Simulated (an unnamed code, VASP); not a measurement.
## Two plane-wave programs on Cu

```
Cu
1.0
    -1.44278    1.44278    1.44278
     1.44278   -1.44278    1.44278
     1.44278    1.44278   -1.44278
Cu
1
Direct
  0.00000 0.00000 0.00000
```

Alike in both runs: functional PBE; k mesh 28 × 28 × 28; occupations fermi-dirac, width 0.15 eV; no spin polarisation.

The unnamed code relaxed the structure, and its values are those at the end. VASP's run is a single point on that final structure, the one shown.

|  | VASP | unnamed code |
| --- | --- | --- |
| version | VASP 6.6.1 | unnamed code |
| potentials or method | VASP PAW PBE potentials, release 64 (Cu) | scalar-relativistic, plane waves, PAW |
| plane-wave cutoff (eV) | 520 | 420 |
| valence electrons in the cell | 11 | 19 |

|  | VASP | unnamed code | unnamed code less VASP |
| --- | --- | --- | --- |
| gap on the k mesh at the Fermi level (eV) | none | none | - |
| pressure (GPa) | 0.5 | 0.0 | -0.55 |

A gap of «none» marks a metal or a gap that the smearing closes. The functional is the same, so the differences come from potentials, cutoffs and numerics. VASP's potentials hold 11 valence electrons a cell and the unnamed code's 19, so a difference there can come from the potentials and not from the codes.

Cost of the runs:

|  | unnamed code | VASP |
| --- | --- | --- |
| wall time | 48 s | not given |
| run on | 1 thread | 1 core |
| processor | Arm Neoverse N1 | Intel Xeon 6975P-C (Granite Rapids) |
| launch command | `dft run input.yaml --threads 1 --pin off --max-ram 2560MiB --backend cpu --events-out ev --progress --plain --runs-dir out` | `mpirun -np 1 vasp_std > vasp.out` |

Each run was timed once on a shared host, so it is rough. The unnamed code's time covers its whole relaxation, of 4 steps. The unnamed code was a development build. These times show the scale of the cost.
